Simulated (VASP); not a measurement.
Runs of VASP 6.6.1 on Te. The structure is that of space group Im-3m (No. 229), or close to it. The cells are those of the table. This isn't the form of Te at room conditions, which is trigonal, of chains.

```csv
task,cell,cutoff (eV),gap on the mesh (eV),pressure (GPa)
single point,"a = 3.123 Å, angles 109.5°, 1 atom",520,none,(a)
relaxation of cell and atoms,"relaxed to 17 GPa from a = 3.123 Å, angles 109.5°, 1 atom",600,none,17.0
single point,"a = 3.336 Å, angles 109.5°, 1 atom",520,none,-0.1
relaxation of cell and atoms,"relaxed to 17 GPa from a = 3.122 Å, angles 109.5°, 1 atom",600,none,17.0
```

Alike in all rows: level PBE; potentials or basis VASP PAW PBE potentials, release 64 (Te); no spin polarisation; k mesh 15 × 15 × 15; smearing fermi-dirac 0.05 eV.

Estimate the missing entries.

(a) 16.9.

Caveats: spin-orbit coupling is left out, which moves the levels of the heavy elements; the cell is relaxed towards a set pressure, so the run minimises the enthalpy, not the energy (at least some runs); the cell stands under pressure (at least some runs).

A k mesh can miss the band edges, and the runs leave out spin-orbit coupling on Te.

A gap of «none» marks levels without a gap at the run's occupations.

Wall times: PBE single point (2 runs), 5.3 to 12 s each; PBE cell relaxation (2 runs), 9 to 16 s each. They ran on one MPI rank of Intel Xeon 6975P-C (Granite Rapids). Launch command: `mpirun -np 1 vasp_std > vasp.out`. Each time covers all that its run computed. The hosts were shared, so the times are rough.
